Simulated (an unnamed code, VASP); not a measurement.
## TiO2 in VASP and in the unnamed code

The input INCAR:

```
SYSTEM = TiO2
ALGO = Normal
DIPOL = 0.5 0.5 0.500
EDIFF = 1E-6
EDIFFG = -0.02
ENCUT = 520
GGA = PS
IBRION = 2
IDIPOL = 3
ISIF = 2
ISMEAR = 0
KPAR = 8
LASPH = .True.
LCHARG = .False.
LDIPOL = .True.
LREAL = Auto
LWAVE = .False.
NELM = 80
NSW = 80
PREC = Accurate
SIGMA = 0.05
```

The input KPOINTS:

```
k-points
0
Gamma
  9 4 1
  0 0 0
```

File POSCAR:

```
TiO2
1.0
    2.9389940238      0.0000000000      0.0000000000
    0.0000000000      6.4930046438      0.0000000000
    0.0000000000      0.0000000000     27.2790672510
O Ti
16 8
Direct
    0.0000000000      0.0000000000      0.2749360867
    0.5000000000      0.3044387441      0.3214838712
    0.5000000000      0.6955612559      0.3214838712
    0.0000000000      0.0000000000      0.3680316557
    0.0000000000      0.5000000000      0.3939468393
    0.5000000000      0.8044387441      0.4404946237
    0.5000000000      0.1955612559      0.4404946237
    0.0000000000      0.5000000000      0.4870424082
    0.0000000000      0.0000000000      0.5129575918
    0.5000000000      0.3044387441      0.5595053763
    0.5000000000      0.6955612559      0.5595053763
    0.0000000000      0.0000000000      0.6060531607
    0.0000000000      0.5000000000      0.6319683443
    0.5000000000      0.8044387441      0.6785161288
    0.5000000000      0.1955612559      0.6785161288
    0.0000000000      0.5000000000      0.7250639133
    0.0000000000      0.5000000000      0.3214838712
    0.5000000000      0.0000000000      0.3214838712
    0.0000000000      0.0000000000      0.4404946237
    0.5000000000      0.5000000000      0.4404946237
    0.0000000000      0.5000000000      0.5595053763
    0.5000000000      0.0000000000      0.5595053763
    0.0000000000      0.0000000000      0.6785161288
    0.5000000000      0.5000000000      0.6785161288
```

Input for the unnamed code:

```yaml
crystal:
  lattice:
    - [2.9389940238, 0.0, 0.0]
    - [0.0, 6.4930046438, 0.0]
    - [0.0, 0.0, 27.279067251]
  atoms:
    - { symbol: O, position: [0.0, 0.0, 0.2749360867] }
    - { symbol: Ti, position: [0.0, 0.5, 0.3214838712] }
    - { symbol: Ti, position: [0.5, 0.0, 0.3214838712] }
    - { symbol: O, position: [0.5, 0.3044387441, 0.3214838712] }
    - { symbol: O, position: [0.5, 0.6955612559, 0.3214838712] }
    - { symbol: O, position: [0.0, 0.0, 0.3680316557] }
    - { symbol: O, position: [0.0, 0.5, 0.3939468393] }
    - { symbol: Ti, position: [0.0, 0.0, 0.4404946237] }
    - { symbol: Ti, position: [0.5, 0.5, 0.4404946237] }
    - { symbol: O, position: [0.5, 0.8044387441, 0.4404946237] }
    - { symbol: O, position: [0.5, 0.1955612559, 0.4404946237] }
    - { symbol: O, position: [0.0, 0.5, 0.4870424082] }
    - { symbol: O, position: [0.0, 0.0, 0.5129575918] }
    - { symbol: Ti, position: [0.0, 0.5, 0.5595053763] }
    - { symbol: Ti, position: [0.5, 0.0, 0.5595053763] }
    - { symbol: O, position: [0.5, 0.3044387441, 0.5595053763] }
    - { symbol: O, position: [0.5, 0.6955612559, 0.5595053763] }
    - { symbol: O, position: [0.0, 0.0, 0.6060531607] }
    - { symbol: O, position: [0.0, 0.5, 0.6319683443] }
    - { symbol: Ti, position: [0.0, 0.0, 0.6785161288] }
    - { symbol: Ti, position: [0.5, 0.5, 0.6785161288] }
    - { symbol: O, position: [0.5, 0.8044387441, 0.6785161288] }
    - { symbol: O, position: [0.5, 0.1955612559, 0.6785161288] }
    - { symbol: O, position: [0.0, 0.5, 0.7250639133] }
basis:
  ecutwfc: 420
kpoints:
  mp_grid: { grid: [9, 4, 1] }
hamiltonian:
  xc: pbesol
scf:
  occupations: { method: gaussian, width: 0.05 }
output:
  forces: true
  eigenvalues: true
relax:
  adjacent_minimum: "off"
  f_tol: 0.02
  max_steps: 60
efield:
  axis: 3
  dipole_correction: true
  ramp_width: 0.04
```

Alike in both runs: task relaxation of the atoms; functional PBEsol; k mesh 9 × 4 × 1; occupations gaussian, width 0.05 eV; no spin polarisation.

|  | VASP | unnamed code |
| --- | --- | --- |
| version | VASP 6.6.1 | unnamed code |
| potentials or method | VASP PAW PBE potentials, release 64 (O, Ti_sv) | scalar-relativistic, plane waves, PAW |
| plane-wave cutoff (eV) | 520 | 420 |
| valence electrons in the cell | 192 | 192 |

The unnamed code gave:

| Quantity | Value |
| --- | --- |
| gap on the k mesh at the Fermi level, each at its own relaxed structure (eV) | 2.10 |

Question: Which values does VASP return?

Answer: gap on the k mesh at the Fermi level, each at its own relaxed structure (eV): 2.06.

VASP's potentials were made for PBE, not for PBEsol.

Run times:

- unnamed code: 8.6 min of wall time on 2 threads of an Intel Xeon Platinum 8259CL (Skylake/Cascade Lake), started by `dft run input.yaml --threads 2 --pin off --max-ram 5120MiB --backend cpu --events-out ev --progress --plain --runs-dir out`.

Each run was timed once on a shared host, so it is rough. The unnamed code's time covers its whole relaxation, of 8 steps. The unnamed code was a development build. These times show the scale of the cost.
